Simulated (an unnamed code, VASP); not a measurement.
# Two plane-wave programs on Pt

File INCAR:

```
SYSTEM = Pt
PREC = Accurate
ENCUT = 570
EDIFF = 1E-6
ISMEAR = 0
SIGMA = 0.15
LREAL = .FALSE.
LASPH = .TRUE.
NELM = 120
ALGO = Normal
ISIF = 2
LWAVE = .FALSE.
LCHARG = .TRUE.
GGA = CA
LELF = .TRUE.
LVHAR = .TRUE.
NBANDS = 25
GGA_COMPAT = .FALSE.
```

File KPOINTS:

```
Automatic mesh
0
G
  18 18 10
  0 0 0
```

File POSCAR:

```
Pt
1.0
    2.6857160603      0.0000000000      0.0000000000
   -1.3428580301      2.3258983356      0.0000000000
    0.0000000000      0.0000000000      4.6385750967
Pt
2
Direct
    0.6138639516      0.3333333333      0.7500000000
    0.3861360484      0.6666666667      0.2500000000
```

Input for the unnamed code:

```yaml
crystal:
  lattice:
    - [2.6857160603, 0.0, 0.0]
    - [-1.3428580301, 2.3258983356, 0.0]
    - [0.0, 0.0, 4.6385750967]
  atoms:
    - { symbol: Pt, position: [0.6138639516, 0.3333333333, 0.75] }
    - { symbol: Pt, position: [0.3861360484, 0.6666666667, 0.25] }
basis:
  ecutwfc: 420
kpoints:
  mp_grid: { grid: [18, 18, 10] }
hamiltonian:
  xc: lda
scf:
  occupations: { method: gaussian, width: 0.15 }
output:
  forces: true
  stress: true
  eigenvalues: true
```

Change from the starting cell: mode 1 frozen in at -0.143 Å, equal normal strain along x, y and z -0.0083.

Alike in both runs: task single point; functional LDA; k mesh 18 × 18 × 10; occupations gaussian, width 0.15 eV; no spin polarisation.

```csv
,VASP,unnamed code
version,VASP 6.6.1,unnamed code
potentials or method,"VASP PAW LDA potentials, release 64 (Pt_sv_GW)","scalar-relativistic, plane waves, PAW"
plane-wave cutoff (eV),570,420
valence electrons in the cell,36,36
```

VASP gave:

| Property | Result |
| --- | --- |
| gap on the k mesh at the Fermi level (eV) | none |
| pressure (GPa) | 8.7 |
| traceless stress, the component that is largest in VASP (GPa) | -1.50 |
| rms of the force components (eV/Å) | 0.166 |

Problem. What did the unnamed code give for the same quantities?

Solution. gap on the k mesh at the Fermi level (eV): none; pressure (GPa): 9.1; traceless stress, the component that is largest in VASP (GPa): -1.66; rms of the force components (eV/Å): 0.163.

LDA's correlation is that of Perdew and Zunger in VASP and of Perdew and Wang (1992) in the unnamed code. Atom by atom the forces differ by 0.009 eV/Å (rms over components). A gap of «none» marks a metal or a gap that the smearing closes.

Neither program's run includes spin-orbit coupling.

How long it took:

- unnamed code: 28 s of wall time on 1 thread of an AMD EPYC 7R43 (Zen 3), started by `dft run input.yaml --threads 1 --pin off --max-ram 2048MiB --backend cpu --events-out ev --progress --plain --runs-dir out`.

Each run was timed once on a shared host, so it is rough. A run may also have computed things that aren't shown. The unnamed code was a development build.
